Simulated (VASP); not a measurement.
# ZnS in VASP: single point with PBE+D3(BJ)

Aim: the single point of ZnS with PBE+D3(BJ).

Program: VASP 6.6.1. These are calculated values, not measurements. Logs are shortened: lines on timing, memory, paths and dates and some standing lists are left out, and cuts for length are marked.

## 1. The cell of the first run

The cell holds a repeated cell, 18 atoms: a = 3.849 Å, b = 3.849 Å, c = 28.286 Å, α = 90.00°, β = 90.00°, γ = 120.00°.

## 2. Single point, PBE+D3(BJ)

The input, INCAR:

```
PREC = Accurate
ENCUT = 400
EDIFF = 1E-6
ISMEAR = 0
SIGMA = 0.03
LREAL = F
LASPH = T
NELM = 120
ALGO = Normal
ISIF = 2
LWAVE = F
LCHARG = F
GGA = PE
IVDW = 12
NBANDS = 96
GGA_COMPAT = F
```

The input, KPOINTS:

```
regular mesh
0
Gamma
  9 9 1
```

The input, POSCAR:

```
ZnS
1.0
    3.8492409307      0.0000000000      0.0000000000
   -1.9246204653      3.3335404313      0.0000000000
    0.0000000000      0.0000000000     28.2860259557
Zn S
9 9
Direct
    0.0000000000      0.0000000000      0.0000000478
    0.3333333333      0.6666666667      0.1111111589
    0.6666666667      0.3333333333      0.2222222700
    0.0000000000      0.0000000000      0.3333333811
    0.3333333333      0.6666666667      0.4444444922
    0.6666666667      0.3333333333      0.5555556033
    0.0000000000      0.0000000000      0.6666667145
    0.3333333333      0.6666666667      0.7777778256
    0.6666666667      0.3333333333      0.8888889367
    0.0000000000      0.0000000000      0.0833333811
    0.3333333333      0.6666666667      0.1944444922
    0.6666666667      0.3333333333      0.3055556033
    0.0000000000      0.0000000000      0.4166667144
    0.3333333333      0.6666666667      0.5277778256
    0.6666666667      0.3333333333      0.6388889367
    0.0000000000      0.0000000000      0.7500000478
    0.3333333333      0.6666666667      0.8611111589
    0.6666666667      0.3333333333      0.9722222700
```

Potentials or basis: VASP PAW PBE potentials, release 64 (Zn, S).

The run is started by

```bash
cat potpaw_PBE.64/Zn/POTCAR potpaw_PBE.64/S/POTCAR > POTCAR
mpirun -np 1 vasp_std > vasp.out
```

OUTCAR:

```text
PREC = Accurate
   ENCUT = 400
   EDIFF = 1E-6
   ISMEAR = 0
   LREAL = F
   LASPH = T
   NELM = 120
   ISIF = 2
   GGA = PE
   IVDW = 12
 IVDW          = 12

 ion  position               nearest neighbor table
   1  0.000  0.000  0.000-  10 2.36  18 2.36  18 2.36  18 2.36
   2  0.333  0.667  0.111-  11 2.36  10 2.36  10 2.36  10 2.36
   3  0.667  0.333  0.222-  12 2.36  11 2.36  11 2.36  11 2.36
   4  0.000  0.000  0.333-  13 2.36  12 2.36  12 2.36  12 2.36
   5  0.333  0.667  0.444-  14 2.36  13 2.36  13 2.36  13 2.36
   6  0.667  0.333  0.556-  15 2.36  14 2.36  14 2.36  14 2.36
[... 10 lines left out ...]
  17  0.333  0.667  0.861-   8 2.36   9 2.36   9 2.36   9 2.36
  18  0.667  0.333  0.972-   9 2.36   1 2.36   1 2.36   1 2.36

  LATTYP: Found a hexagonal cell.
 ALAT       =     3.8492409307
 C/A-ratio  =     7.3484685591

  Lattice vectors:

 A1 = (   3.8492409307,   0.0000000000,   0.0000000000)
 A2 = (  -1.9246204653,   3.3335404313,   0.0000000000)
 A3 = (   0.0000000000,   0.0000000000,  28.2860259557)

Analysis of symmetry for initial positions (statically):
=====================================================================
 Subroutine PRICEL returns following result:

  LATTYP: Found a face centered cubic cell.
 ALAT       =     5.4436483980

  Lattice vectors:

 A1 = (   1.9246204651,  -1.1111801437,   3.1428917725)
 A2 = (  -0.0000000002,   2.2223602876,   3.1428917725)
 A3 = (  -1.9246204650,  -1.1111801440,   3.1428917725)

   9 primitive cells build up your supercell.

 Routine SETGRP: Setting up the symmetry group for a
 hexagonal supercell.

 Subroutine GETGRP returns: Found  6 space group operations
 (whereof  6 operations were pure point group operations)
 out of a pool of 24 trial point group operations.

The static configuration has the point symmetry C_3v.

Analysis of symmetry for dynamics (positions and initial velocities):
=====================================================================
 Subroutine PRICEL returns following result:

  LATTYP: Found a face centered cubic cell.
 ALAT       =     5.4436483980

  Lattice vectors:

 A1 = (   1.9246204651,  -1.1111801437,   3.1428917725)
 A2 = (  -0.0000000002,   2.2223602876,   3.1428917725)
 A3 = (  -1.9246204650,  -1.1111801440,   3.1428917725)

   9 primitive cells build up your supercell.

 Routine SETGRP: Setting up the symmetry group for a
[... 95 lines left out ...]
   EDIFFG = 0.1E-04   stopping-criterion for IOM
   NSW    =      0    number of steps for IOM
   IBRION =     -1    ionic relax: 0-MD 1-quasi-New 2-CG
   NFREE  =      0    steps in history (QN), initial steepest desc. (CG)
   ISIF   =      2    stress and relaxation
   ISYM   =      2    0-nonsym 1-usesym 2-fastsym
   POTIM  = 0.5000    time-step for ionic-motion
   TEBEG  =    0.0;   TEEND  =   0.0 temperature during run
   PSTRESS=    0.0 pullay stress
   NELECT =     162.0000    total number of electrons
   NUPDOWN=      -1.0000    fix difference up-down
   EMIN   =  10.00;   EMAX   =-10.00  energy-range for DOS
   EFERMI =   0.00;   METHOD = LEGACY
   ISMEAR =     0;   SIGMA  =   0.03  broadening in eV -4-tet -1-fermi 0-gaus
   EFERMI_NEDOS =   21; number of points for ismear=-14 and -15
   IALGO  =     38    algorithm
   IMIX   =      4    mixing-type and parameters
     AMIX     =   0.40;   BMIX     =  1.00
     AMIX_MAG =   1.60;   BMIX_MAG =  1.00
  volume/ion in A,a.u.               =      20.16       136.07
  Fermi-wavevector in a.u.,A,eV,Ry     =   1.251110  2.364256 21.296885  1.565277
  Thomas-Fermi vector in A             =   2.385073
   LORBIT       =      0    0 simple, 1 ext, 2 COOP (PROOUT), +10 PAW based schemes
   GGA     = PE    functional components
   LHFCALC =     F    Hartree Fock is set to
   AEXX    =    0.0000 exact exchange contribution
   IVDW    =    12    specifies the selected vdW correction
   LEPSILON=     F    determine dielectric tensor
   LRPA    =     F    only Hartree local field effects (RPA)
 non-spin polarized calculation
 Gauss-broadening in eV      SIGMA  =   0.03
  energy-cutoff  :      400.00
  volume of cell :      362.95
 maximum number of plane-waves:      6621
 NGX is ok and might be reduce to    28
   NGX = 13   NGY = 13   NGZ = 93

 number of electron     161.9999980 magnetization

 Free energy of the ion-electron system (eV)
  ---------------------------------------------------
  ext. energy  EPLUGINS =         0.00000000
  ---------------------------------------------------
  free energy    TOTEN  =       -61.66015259 eV

  energy without entropy =      -61.66015259  energy(sigma->0) =      -61.66015259

 E-fermi :   2.0978     XC(G=0):  -9.5275

 val. band max:        1.9050916640   @ k =   0.0000   0.0000   0.0000
 cond. band min:       3.9226845863   @ k =   0.0000   0.0000   0.0000
 fundamental gap:      2.0175929223
 Fermi energy:         2.0977589863

 k-point     1 :       0.0000    0.0000    0.0000
  band No.  band energies     occupation
      1     -11.0859      2.00000
      2     -10.9966      2.00000
      3     -10.9966      2.00000
      4     -10.7561      2.00000
      5     -10.7561      2.00000
      6     -10.4518      2.00000
[... 1141 lines left out ...]
     92       8.1071      0.00000
     93       8.1071      0.00000
 [bands above 93 left out]

------------------------ aborting loop because EDIFF is reached ----------------------------------------

 Edisp (eV)   -5.41435

 E8    (eV) :    -2.1274

  FORCE on cell =-STRESS in cart. coord.  units (eV):
  Direction    XX          YY          ZZ          XY          YZ          ZX
  --------------------------------------------------------------------------------------
  -------------------------------------------------------------------------------------
  Total      -6.14317    -6.14317    -6.14685    -0.00000     0.00000     0.00000
  in kB     -27.11753   -27.11753   -27.13379    -0.00000     0.00000     0.00000
  external pressure =      -27.12 kB  Pullay stress =        0.00 kB

 VOLUME and BASIS-vectors are now :
 -----------------------------------------------------------------------------
  energy-cutoff  :      400.00
  volume of cell :      362.95
      direct lattice vectors                 reciprocal lattice vectors
     3.849240931  0.000000000  0.000000000     0.259791480  0.149990681  0.000000000
    -1.924620465  3.333540431  0.000000000     0.000000000  0.299981362  0.000000000
     0.000000000  0.000000000 28.286025956     0.000000000  0.000000000  0.035353146

 POSITION                                       TOTAL-FORCE (eV/Angst)
 -----------------------------------------------------------------------------------
      0.00000      0.00000      0.00000        -0.000000     -0.000000      0.000082
     -0.00000      2.22236      3.14289         0.000000      0.000000      0.000082
      1.92462      1.11118      6.28578        -0.000000      0.000000      0.000082
      0.00000      0.00000      9.42868        -0.000000      0.000000      0.000082
     -0.00000      2.22236     12.57157         0.000000      0.000000      0.000082
      1.92462      1.11118     15.71446        -0.000000     -0.000000      0.000082
[... 10 lines left out ...]
     -0.00000      2.22236     24.35741         0.000000     -0.000000     -0.000082
      1.92462      1.11118     27.50030        -0.000000     -0.000000     -0.000082
 -----------------------------------------------------------------------------------
    total drift:                                0.000003     -0.000006      0.000002

  FREE ENERGIE OF THE ION-ELECTRON SYSTEM (eV)
  ---------------------------------------------------
  free  energy   TOTEN  =       -67.0744977162 eV

  energy  without entropy=      -67.0744977162  energy(sigma->0) =      -67.07449772
```

It took 11 min on 1 thread of Oxide Virtual Turin-like, shared host; peak memory 0.46 GiB.

What came out:

```
Free energy                : -67.0745 eV
Pressure                   : -2.7 GPa
Band gap on the k mesh     : 2.02 eV
Dispersion energy per atom : -0.301 eV
```
